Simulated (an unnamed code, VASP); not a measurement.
One calculation of ZrB2, two programs

The input POSCAR:

```
ZrB2
1.0
    3.1700000000      0.0000000000      0.0000000000
   -1.5850000000      2.7453005300      0.0000000000
    0.0000000000      0.0000000000      3.5330000000
Zr B
1 2
Direct
    0.0000000000      0.0000000000      0.0000000000
    0.3166666666      0.6583333334      0.5000000000
    0.6833333334      0.3416666666      0.5000000000
```

The input INCAR.step1:

```
SYSTEM = ZrB2
ALGO     = Normal         ! electronic algorithm
EDIFF    = 1E-5           ! SCF threshold, eV
ENCUT    = 460            ! plane-wave cutoff, eV
GGA      = PE             ! functional
GGA_COMPAT= .FALSE.      
ISMEAR   = -1             ! smearing method
LASPH    = .TRUE.         ! aspherical terms in the spheres
LCHARG   = .FALSE.        ! write CHGCAR
LREAL    = .FALSE.        ! projectors in reciprocal space
LWAVE    = .TRUE.         ! write WAVECAR
NBANDS   = 16             ! bands
NELM     = 120            ! most SCF steps
PREC     = Accurate       ! precision mode
SIGMA    = 0.05           ! smearing width, eV
```

The input INCAR.step2:

```
SYSTEM = ZrB2
ALGO     = Normal         ! electronic algorithm
EDIFF    = 1E-8           ! SCF threshold, eV
ENCUT    = 460            ! plane-wave cutoff, eV
GGA_COMPAT= .FALSE.      
ISIF     = 2              ! what is computed and relaxed
ISMEAR   = -1             ! smearing method
ISTART   = 1            
LASPH    = .TRUE.         ! aspherical terms in the spheres
LCHARG   = .FALSE.        ! write CHGCAR
LEFG     = .TRUE.       
LMIXTAU  = .TRUE.       
LREAL    = .FALSE.        ! projectors in reciprocal space
LWAVE    = .FALSE.        ! write WAVECAR
METAGGA  = R2SCAN         ! meta-GGA
NBANDS   = 16             ! bands
NELM     = 120            ! most SCF steps
PREC     = Accurate       ! precision mode
SIGMA    = 0.05           ! smearing width, eV
```

Contents of KPOINTS:

```
k-points
0
G
  10 10 8
  0 0 0
```

Input for the unnamed code:

```yaml
crystal:
  lattice:
    - [3.17, 0.0, 0.0]
    - [-1.585, 2.74530053, 0.0]
    - [0.0, 0.0, 3.533]
  atoms:
    - { symbol: Zr, position: [0.0, 0.0, 0.0] }
    - { symbol: B, position: [0.3166666666, 0.6583333334, 0.5] }
    - { symbol: B, position: [0.6833333334, 0.3416666666, 0.5] }
kpoints:
  mp_grid: { grid: [10, 10, 8] }
scf:
  occupations: { method: fermi_dirac, width: 0.05 }
hamiltonian:
  xc: r2scan
  pseudopotentials: { kind: all_electron, datasets: crystal }
output:
  forces: true
  stress: true
  eigenvalues: true
  efg: { contact_densities: true }
```

Change from the starting cell: shortest bond scaled by 0.95, crystal datasets.

Alike in both runs: task electric field gradients; functional r2SCAN; k mesh 10 × 10 × 8; occupations fermi-dirac, width 0.05 eV; no spin polarisation.

|  | VASP | unnamed code |
| --- | --- | --- |
| version | VASP 6.6.1 | unnamed code |
| potentials or method | VASP PAW PBE potentials, release 64 (Zr_sv, B), cutoff 460 eV | all-electron PAW with datasets made for the crystal, scalar-relativistic |

|  | VASP | unnamed code | unnamed code less VASP |
| --- | --- | --- | --- |
| rms of the force components (eV/Å) | 0.576 | 0.570 | -0.0059 |
| size of Vzz on the site where it differs most (V/Å²) | 37.3 | 40.4 | +3.04 |

VASP's potentials were made for PBE, not for r2SCAN. Atom by atom the forces differ by 0.006 eV/Å (rms over components). The unnamed code ran all-electron here, and VASP with PAW potentials.

Run times:

|  | unnamed code | VASP |
| --- | --- | --- |
| wall time | 29 s | not given |
| run on | 1 thread | 1 core |
| processor | Arm Neoverse V1 | Intel Xeon 6975P-C (Granite Rapids) |
| launch command | `dft run input.yaml --threads 1 --pin off --max-ram 3072MiB --backend cpu --events-out ev --progress --plain --runs-dir out` | `mpirun -np 1 vasp_std > vasp.out` |

Each time is that of a single run on a shared host, so it is rough. A run may also have computed things that aren't shown. The unnamed code was a development build.
